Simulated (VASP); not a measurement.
# Na (Im-3m) in VASP: single point with LDA

Aim: the single point of Na with LDA.

Program: VASP 6.6.1. These are calculated values, not measurements. Logs are shortened: lines on timing, memory, paths and dates and some standing lists are left out, and cuts for length are marked.

### Step 1. The cell of the first run

It takes space group Im-3m (No. 229, cubic). The conventional cell has a = 4.235 Å, b = 4.235 Å, c = 4.235 Å, α = 90.00°, β = 90.00°, γ = 90.00°. Na (site symmetry m-3m) has 14 Na at 3.67 to 4.24 Å within 4.8 Å.

### Step 2. Single point, LDA

File INCAR:

```
PREC = Accurate ; ENCUT = 500
EDIFF = 1E-6 ; ISMEAR = 0
SIGMA = 0.1 ; LREAL = False
LASPH = True ; NELM = 120
ALGO = Normal ; ISIF = 2
LWAVE = False ; LCHARG = False
GGA = CA ; NBANDS = 10
GGA_COMPAT = False
```

File KPOINTS:

```
Automatic mesh
0
Gamma
  6 6 6
```

File POSCAR:

```
Na
1.0
   -2.1175000000      2.1175000000      2.1175000000
    2.1175000000     -2.1175000000      2.1175000000
    2.1175000000      2.1175000000     -2.1175000000
Na
1
Direct
    0.0000000000      0.0000000000      0.0000000000
```

Potentials or basis: VASP PAW LDA potentials, release 64 (Na_pv).

On the command line:

```bash
$ cat potpaw_LDA.64/Na_pv/POTCAR > POTCAR
$ mpirun -np 1 vasp_std > vasp.out
```

OUTCAR:

```text
PREC = Accurate
   ENCUT = 500
   EDIFF = 1E-6
   ISMEAR = 0
   LREAL = False
   LASPH = True
   NELM = 120
   ISIF = 2
   GGA = CA

 ion  position               nearest neighbor table
   1  0.000  0.000  0.000-

  LATTYP: Found a body centered cubic cell.
 ALAT       =     4.2350000000

  Lattice vectors:

 A1 = (  -2.1175000000,   2.1175000000,   2.1175000000)
 A2 = (   2.1175000000,  -2.1175000000,   2.1175000000)
 A3 = (   2.1175000000,   2.1175000000,  -2.1175000000)

Analysis of symmetry for initial positions (statically):
=====================================================================
 Subroutine PRICEL returns:
 Original cell was already a primitive cell.

 Routine SETGRP: Setting up the symmetry group for a
 body centered cubic supercell.

 Subroutine GETGRP returns: Found 48 space group operations
 (whereof 48 operations were pure point group operations)
 out of a pool of 48 trial point group operations.

The static configuration has the point symmetry O_h .

Analysis of symmetry for dynamics (positions and initial velocities):
=====================================================================
 Subroutine PRICEL returns:
 Original cell was already a primitive cell.

 Routine SETGRP: Setting up the symmetry group for a
 body centered cubic supercell.

 Subroutine GETGRP returns: Found 48 space group operations
 (whereof 48 operations were pure point group operations)
 out of a pool of 48 trial point group operations.

The dynamic configuration has the point symmetry O_h .

 Subroutine INISYM returns: Found 48 space group operations
 (whereof 48 operations are pure point group operations),
 and found     1 'primitive' translations

----------------------------------------------------------------------------------------

                                     Primitive cell

  volume of cell :      37.9778

  direct lattice vectors                    reciprocal lattice vectors
    -2.117500000  2.117500000  2.117500000     0.000000000  0.236127509  0.236127509
     2.117500000 -2.117500000  2.117500000     0.236127509  0.000000000  0.236127509
     2.117500000  2.117500000 -2.117500000     0.236127509  0.236127509  0.000000000

  length of vectors
     3.667617585  3.667617585  3.667617585     0.333934725  0.333934725  0.333934725

  position of ions in fractional coordinates (direct lattice)
     0.000000000  0.000000000  0.000000000

  ion indices of the primitive-cell ions
   primitive index   ion index
                 1           1

----------------------------------------------------------------------------------------

 KPOINTS: Automatic mesh

Automatic generation of k-mesh.
 Grid dimensions read from file:
 generate k-points for:    6    6    6

 Generating k-lattice:

  Cartesian coordinates                     Fractional coordinates (reciprocal lattice)
     0.000000000  0.039354585  0.039354585     0.166666667  0.000000000  0.000000000
     0.039354585  0.000000000  0.039354585     0.000000000  0.166666667  0.000000000
     0.039354585  0.039354585  0.000000000     0.000000000  0.000000000  0.166666667

  Length of vectors
     0.055655788  0.055655788  0.055655788

  Shift w.r.t. Gamma in fractional coordinates (k-lattice)
     0.000000000  0.000000000  0.000000000

 Subroutine IBZKPT returns following result:
 ===========================================

 Found     16 irreducible k-points:

 Following reciprocal coordinates:
            Coordinates               Weight
  0.000000  0.000000  0.000000      1.000000
  0.166667  0.000000  0.000000     12.000000
  0.333333  0.000000  0.000000     12.000000
  0.500000  0.000000  0.000000      6.000000
  0.166667  0.166667  0.000000     24.000000
  0.333333  0.166667 -0.000000     48.000000
[... 8 lines left out ...]
  0.500000  0.500000  0.333333     12.000000
  0.500000  0.500000  0.500000      1.000000
   k-points           NKPTS =     16   k-points in BZ     NKDIM =     16   number of bands    NBANDS=     10
   number of dos      NEDOS =    301   number of ions     NIONS =      1
   total plane-waves  NPLWV =  21952
   dimension x,y,z NGX =    28 NGY =   28 NGZ =   28
   dimension x,y,z NGXF=    56 NGYF=   56 NGZF=   56
   ions per type =               1
   NGX,Y,Z   is equivalent  to a cutoff of  12.69, 12.69, 12.69 a.u.
   NGXF,Y,Z  is equivalent  to a cutoff of  25.38, 25.38, 25.38 a.u.
 SYSTEM =  unknown system
   PREC   = accura    normal or accurate (medium, high low for compatibility)
   ISTART =      0    job   : 0-new  1-cont  2-samecut
   ICHARG =      2    charge: 1-file 2-atom 10-const
   ISPIN  =      1    spin polarized calculation?
   LNONCOLLINEAR =      F non collinear calculations
   LSORBIT =      F    spin-orbit coupling
   LASPH  =      T    aspherical Exc in radial PAW
   ENCUT  =  500.0 eV  36.75 Ry    6.06 a.u.   6.69  6.69  6.69*2*pi/ulx,y,z
   NELM   =    120;   NELMIN=  2; NELMDL= -5     # of ELM steps
   EDIFF  = 0.1E-05   stopping-criterion for ELM
   LREAL  =      F    real-space projection
   EDIFFG = 0.1E-04   stopping-criterion for IOM
   NSW    =      0    number of steps for IOM
   IBRION =     -1    ionic relax: 0-MD 1-quasi-New 2-CG
   NFREE  =      0    steps in history (QN), initial steepest desc. (CG)
   ISIF   =      2    stress and relaxation
   ISYM   =      2    0-nonsym 1-usesym 2-fastsym
   POTIM  = 0.5000    time-step for ionic-motion
   TEBEG  =    0.0;   TEEND  =   0.0 temperature during run
   PSTRESS=    0.0 pullay stress
   NELECT =       7.0000    total number of electrons
   NUPDOWN=      -1.0000    fix difference up-down
   EMIN   =  10.00;   EMAX   =-10.00  energy-range for DOS
   EFERMI =   0.00;   METHOD = LEGACY
   ISMEAR =     0;   SIGMA  =   0.10  broadening in eV -4-tet -1-fermi 0-gaus
   EFERMI_NEDOS =   21; number of points for ismear=-14 and -15
   IALGO  =     38    algorithm
   IMIX   =      4    mixing-type and parameters
     AMIX     =   0.40;   BMIX     =  1.00
     AMIX_MAG =   1.60;   BMIX_MAG =  1.00
  volume/ion in A,a.u.               =      37.98       256.29
  Fermi-wavevector in a.u.,A,eV,Ry     =   0.931674  1.760609 11.810087  0.868017
  Thomas-Fermi vector in A             =   2.058192
   LORBIT       =      0    0 simple, 1 ext, 2 COOP (PROOUT), +10 PAW based schemes
   GGA     = CA    functional components
   LHFCALC =     F    Hartree Fock is set to
   AEXX    =    0.0000 exact exchange contribution
   IVDW    =     0    specifies the selected vdW correction
   LEPSILON=     F    determine dielectric tensor
   LRPA    =     F    only Hartree local field effects (RPA)
 non-spin polarized calculation
 Gauss-broadening in eV      SIGMA  =   0.10
  energy-cutoff  :      500.00
  volume of cell :       37.98
 maximum number of plane-waves:       978
   NGX = 13   NGY = 13   NGZ = 13

 number of electron       7.0000004 magnetization

 Free energy of the ion-electron system (eV)
  ---------------------------------------------------
  ext. energy  EPLUGINS =         0.00000000
  ---------------------------------------------------
  free energy    TOTEN  =        -1.40877505 eV

  energy without entropy =       -1.39639168  energy(sigma->0) =       -1.40258337

 E-fermi :   0.1198     XC(G=0):  -6.6612

 val. band max:       -0.3228379047   @ k =   0.1667   0.1667   0.1667
 cond. band min:       0.1309478696   @ k =   0.3333   0.1667  -0.0000
 fundamental gap:      0.4537857743
 Fermi energy:         0.1198243244

 k-point     1 :       0.0000    0.0000    0.0000
  band No.  band energies     occupation
      1     -24.8716      2.00000
      2     -24.8716      2.00000
      3     -24.8716      2.00000
      4      -3.1377      2.00000
      5      11.5834      0.00000
      6      11.5834      0.00000
      7      11.5834      0.00000
      8      12.6676      0.00000
      9      12.6676      0.00000
     10      13.2725      0.00000

 k-point     2 :       0.1667    0.0000    0.0000
  band No.  band energies     occupation
      1     -24.8799      2.00000
      2     -24.8744      2.00000
      3     -24.8715      2.00000
      4      -2.6580      2.00000
      5       8.0173      0.00000
      6       9.9882      0.00000
      7      10.3640      0.00000
      8      10.8626      0.00000
      9      11.6284      0.00000
     10      13.5508      0.00000

 k-point     3 :       0.3333    0.0000    0.0000
  band No.  band energies     occupation
      1     -24.8966      2.00000
      2     -24.8801      2.00000
      3     -24.8715      2.00000
      4      -1.2444      2.00000
      5       4.1700      0.00000
      6       8.6513      0.00000
      7       9.3062      0.00000
      8       9.6241      0.00000
      9      10.6124      0.00000
     10      14.7174      0.00000

 k-point     4 :       0.5000    0.0000    0.0000
  band No.  band energies     occupation
      1     -24.9048      2.00000
      2     -24.8829      2.00000
      3     -24.8714      2.00000
      4       0.8671      0.00000
      5       1.2465      0.00000
      6       8.1974      0.00000
      7       8.9491      0.00000
      8       9.2128      0.00000
      9      10.1906      0.00000
     10      15.9370      0.00000
[... 118 lines left out ...]
 k-point    14 :      -0.3333    0.3333    0.3333
  band No.  band energies     occupation
      1     -24.8934      2.00000
      2     -24.8895      2.00000
      3     -24.8895      2.00000
      4       0.5855      0.00000
      5       5.5668      0.00000
      6       5.6695      0.00000
      7       5.6695      0.00000
      8       7.2737      0.00000
      9      11.4679      0.00000
     10      15.2388      0.00000

 k-point    15 :       0.5000    0.5000    0.3333
  band No.  band energies     occupation
      1     -24.8980      2.00000
      2     -24.8926      2.00000
      3     -24.8898      2.00000
      4       2.5812      0.00000
      5       3.0385      0.00000
      6       5.2638      0.00000
      7       5.8436      0.00000
      8       7.8117      0.00000
      9       9.2167      0.00000
     10      15.2977      0.00000

 k-point    16 :       0.5000    0.5000    0.5000
  band No.  band energies     occupation
      1     -24.8958      2.00000
      2     -24.8958      2.00000
      3     -24.8958      2.00000
      4       4.6391      0.00000
      5       4.6391      0.00000
      6       4.8604      0.00000
      7       4.8604      0.00000
      8       4.8604      0.00000
      9       7.3733      0.00000
     10      19.0849      0.00000

------------------------ aborting loop because EDIFF is reached ----------------------------------------

  FORCE on cell =-STRESS in cart. coord.  units (eV):
  Direction    XX          YY          ZZ          XY          YZ          ZX
  --------------------------------------------------------------------------------------
  -------------------------------------------------------------------------------------
  Total       -0.2068354     -0.2068354     -0.2068354     -0.0000000      0.0000000      0.0000000
  in kB       -8.7257997     -8.7257997     -8.7257997     -0.0000000      0.0000000      0.0000000
  external PRESSURE =      -8.7257997 kB  Pullay stress =       0.0000000 kB

 VOLUME and BASIS-vectors are now :
 -----------------------------------------------------------------------------
  energy-cutoff  :      500.00
  volume of cell :       37.98
      direct lattice vectors                 reciprocal lattice vectors
    -2.117500000  2.117500000  2.117500000     0.000000000  0.236127509  0.236127509
     2.117500000 -2.117500000  2.117500000     0.236127509  0.000000000  0.236127509
     2.117500000  2.117500000 -2.117500000     0.236127509  0.236127509  0.000000000

 POSITION                                       TOTAL-FORCE (eV/Angst)
 -----------------------------------------------------------------------------------
      0.00000      0.00000      0.00000         0.000000     -0.000000     -0.000000
 -----------------------------------------------------------------------------------
    total drift:                               -0.000000     -0.000000     -0.000000

  FREE ENERGIE OF THE ION-ELECTRON SYSTEM (eV)
  ---------------------------------------------------
  free  energy   TOTEN  =        -1.4087750536 eV

  energy  without entropy=       -1.3963916826  energy(sigma->0) =       -1.40258337
```

Run time: 3.5 s. Hardware: 1 thread of Intel Xeon 8481C, shared host; peak memory 0.13 GiB.

Results:

```yaml
Free_energy: -1.4088 eV
Pressure: -0.9 GPa
Band_gap_on_the_k_mesh: zero (an odd number of electrons rules out a gap without spin polarisation)
```

The gap in the log of VASP goes by the Fermi energy; the results here count the filled bands.